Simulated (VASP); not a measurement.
# MgO (Fm-3m) in VASP: further runs, part 2 of 2

VASP 6.6.1. The steps go on from the part before.

## 5. Relaxation of cell and atoms, r2SCAN+rVV10, target pressure 13.3 GPa, at which the enthalpy is minimised

File POSCAR:

```
MgO
1.0
    0.0000000000      2.0504892366      2.0504892366
    2.0504892366      0.0000000000      2.0504892366
    2.0504892366      2.0504892366      0.0000000000
Mg O
1 1
Direct
    0.0000000000      0.0000000000      0.0000000000
    0.5000000000      0.5000000000      0.5000000000
```

File INCAR.step1:

```
SYSTEM = MgO
PREC = Accurate ; ENCUT = 660
ISMEAR = 0 ; SIGMA = 0.02
LREAL = .False. ; LASPH = .True.
NELM = 120 ; GGA = PE
ALGO = Normal ; EDIFF = 1E-5
LWAVE = .True. ; LCHARG = .False.
GGA_COMPAT = .False. ; IBRION = 2
ISIF = 3 ; EDIFFG = -0.005
NELMIN = 4 ; NSW = 100
```

File INCAR.step2:

```
SYSTEM = MgO
PREC = Accurate ; ENCUT = 660
EDIFF = 1E-7 ; ISMEAR = 0
SIGMA = 0.02 ; LREAL = .False.
LASPH = .True. ; NELM = 120
ALGO = Normal ; ISIF = 3
LWAVE = .False. ; LCHARG = .False.
METAGGA = R2SCAN ; LMIXTAU = .True.
LUSE_VDW = .True. ; IVDW_NL = 2
BPARAM = 11.95 ; CPARAM = 0.0093
IBRION = 2 ; NSW = 100
EDIFFG = -0.002 ; PSTRESS = 133.0
ISTART = 1 ; GGA_COMPAT = .False.
NELMIN = 4
```

File KPOINTS:

```
Automatic mesh
0
Gamma
  10 10 10
  0 0 0
```

Potentials or basis: VASP PAW PBE potentials, release 64 (Mg, O).

Command:

```console
> cat potpaw_PBE.64/Mg/POTCAR potpaw_PBE.64/O/POTCAR > POTCAR
> cp INCAR.step1 INCAR
> mpirun -np 1 vasp_std > vasp.out
> cp INCAR.step2 INCAR
> mpirun -np 1 vasp_std > vasp.out
```

OUTCAR:

```text
SYSTEM = MgO
   PREC = Accurate
   ENCUT = 660
   EDIFF = 1E-7
   ISMEAR = 0
   LREAL = .False.
   LASPH = .True.
   NELM = 120
   ISIF = 3
   METAGGA = R2SCAN
   IVDW_NL = 2
   BPARAM = 11.95
   IBRION = 2
   NSW = 100
   EDIFFG = -0.002
   PSTRESS = 133.0
   ISTART = 1
   NELMIN = 4

 ion  position               nearest neighbor table
   1  0.000  0.000  0.000-   2 2.05   2 2.05   2 2.05   2 2.05   2 2.05   2 2.05
   2  0.500  0.500  0.500-   1 2.05   1 2.05   1 2.05   1 2.05   1 2.05   1 2.05

  LATTYP: Found a face centered cubic cell.
 ALAT       =     4.1009784732

  Lattice vectors:

 A1 = (   0.0000000000,   2.0504892366,   2.0504892366)
 A2 = (   2.0504892366,   0.0000000000,   2.0504892366)
 A3 = (   2.0504892366,   2.0504892366,   0.0000000000)

[... 262 lines left out ...]

 E-fermi :   3.5227     XC(G=0): -12.0842

 val. band max:        3.4264916190   @ k =   0.0000   0.0000   0.0000
 cond. band min:       9.9116579427   @ k =   0.0000   0.0000   0.0000
 fundamental gap:      6.4851663237
 Fermi energy:         3.5227122854

 k-point     1 :       0.0000    0.0000    0.0000
  band No.  band energies     occupation
      1     -15.2408      2.00000
      2       3.4265      2.00000
      3       3.4265      2.00000
      4       3.4265      2.00000
      5       9.9117      0.00000
      6      20.7295      0.00000
      7      20.7295      0.00000
      8      20.7295      0.00000
[... 243 lines left out ...]
 k-point    24 :       0.4000    0.3000    0.0000
  band No.  band energies     occupation
      1     -13.8282      2.00000
      2      -0.4626      2.00000
      3       1.9723      2.00000
      4       2.2095      2.00000
      5      14.5266      0.00000
      6      15.1845      0.00000
      7      19.1511      0.00000
      8      24.0643      0.00000

 [... further k-points ...]

------------------------ aborting loop because EDIFF is reached ----------------------------------------

  FORCE on cell =-STRESS in cart. coord.  units (eV):
  Direction    XX          YY          ZZ          XY          YZ          ZX
  --------------------------------------------------------------------------------------
  -------------------------------------------------------------------------------------
  Total        1.4221847      1.4221847      1.4221847      0.0000000      0.0000000     -0.0000000
  in kB      132.9450738    132.9450738    132.9450738      0.0000000      0.0000000     -0.0000000
  external PRESSURE =      -0.0549262 kB  Pullay stress =     133.0000000 kB
[... 21 lines left out ...]
  energy  without entropy=      -15.8470410350  energy(sigma->0) =      -15.84704103

  enthalpy is  TOTEN    =       -14.4242687526 eV   P V=        1.4227722824

 reached required accuracy - stopping structural energy minimisation
```

OSZICAR.step1:

```text
N       E                     dE             d eps       ncg     rms          rms(c)
DAV:   1     0.194929042363E+02    0.19493E+02   -0.58588E+03   856   0.111E+03
DAV:   2    -0.130035040191E+02   -0.32496E+02   -0.31687E+02   936   0.163E+02
DAV:   3    -0.133915316488E+02   -0.38803E+00   -0.38803E+00   920   0.210E+01
[... 18 lines left out ...]
DAV:   1    -0.120247419269E+02   -0.13021E+00   -0.24409E+00   752   0.162E+01    0.254E+00
DAV:   2    -0.119137776556E+02    0.11096E+00   -0.82068E-01   752   0.663E+00    0.257E-01
DAV:   3    -0.119126304898E+02    0.11472E-02   -0.76847E-03   816   0.109E+00    0.162E-01
DAV:   4    -0.119120951752E+02    0.53531E-03   -0.67088E-04   800   0.277E-01    0.359E-02
DAV:   5    -0.119120861838E+02    0.89915E-05   -0.83893E-05   760   0.716E-02
   3 F= -.11912086E+02 E0= -.11912086E+02  d E =-.103925E+00
```

Run time: 1.9 min. Hardware: 1 thread of Intel Xeon 8481C, shared host; peak memory 0.23 GiB.

What came out:

```yaml
Free_energy: -15.8470 eV
Relaxed_volume: 8.57 Å³/atom
Relaxed_cell: a = 2.894 Å, b = 2.894 Å, c = 2.894 Å, α = 60.00°, β = 60.00°, γ = 60.00°
Space_group_after_relaxing_to_0.1_Å: Fm-3m (No. 225)
Energy_change_on_relaxing_the_run_minimises_the_enthalpy: +4.1 meV/atom
Ionic_steps: 3
Pressure_after_relaxing: 13.3 GPa
Band_gap_on_the_k_mesh: 6.49 eV
```

Step by step:
| step | energy change (eV) | largest force (eV/Å) | pressure (GPa) | volume (Å³) |
| --- | --- | --- | --- | --- |
| 1 | 0.0000 | 0.0000 | 11.94 | 17.24 |
| 2 | 0.0149 | 0.0000 | 14.35 | 17.06 |
| 3 | 0.0081 | 0.0000 | 13.29 | 17.14 |

Final structure:
```
Mg O
1.0
     0.00000    2.04639    2.04639
     2.04639    0.00000    2.04639
     2.04639    2.04639    0.00000
Mg O
1 1
Direct
  0.00000 0.00000 0.00000
  0.50000 0.50000 0.50000
```

Caveat: the cell is relaxed towards a set pressure, so the run minimises the enthalpy, not the energy; the PAW data sets were made with another functional, which shifts forces and pressure a little. r2SCAN opens gaps a little over a GGA but as a rule still falls short of measured ones.

## 6. Summary

| task | cell | k mesh | smearing | gap on the mesh (eV) | pressure (GPa) |
| --- | --- | --- | --- | --- | --- |
| single point | a = 2.900 Å, angles 60.0°, 2 atoms | 10 × 10 × 10 | gaussian 0.02 eV | 6.42 | 11.9 |
| single point | a = 2.982 Å, angles 60.0°, 2 atoms | 8 × 8 × 8 | gaussian 0.1 eV | 5.53 | -3.9 |
| relaxation of cell and atoms | relaxed to 13.3 GPa from a = 2.900 Å, angles 60.0°, 2 atoms | 10 × 10 × 10 | gaussian 0.02 eV | 6.49 | 13.3 |

Alike in all rows: level r2SCAN+rVV10; potentials or basis VASP PAW PBE potentials, release 64 (Mg, O); no spin polarisation; cutoff (eV) 660.

Caveats: the PAW data sets were made with another functional, which shifts forces and pressure a little; the cell stands under pressure (at least some runs); the cell stands under tension (at least some runs); the cell is relaxed towards a set pressure, so the run minimises the enthalpy, not the energy (at least some runs).

Absolute energies hang on the potentials; compare differences alone.
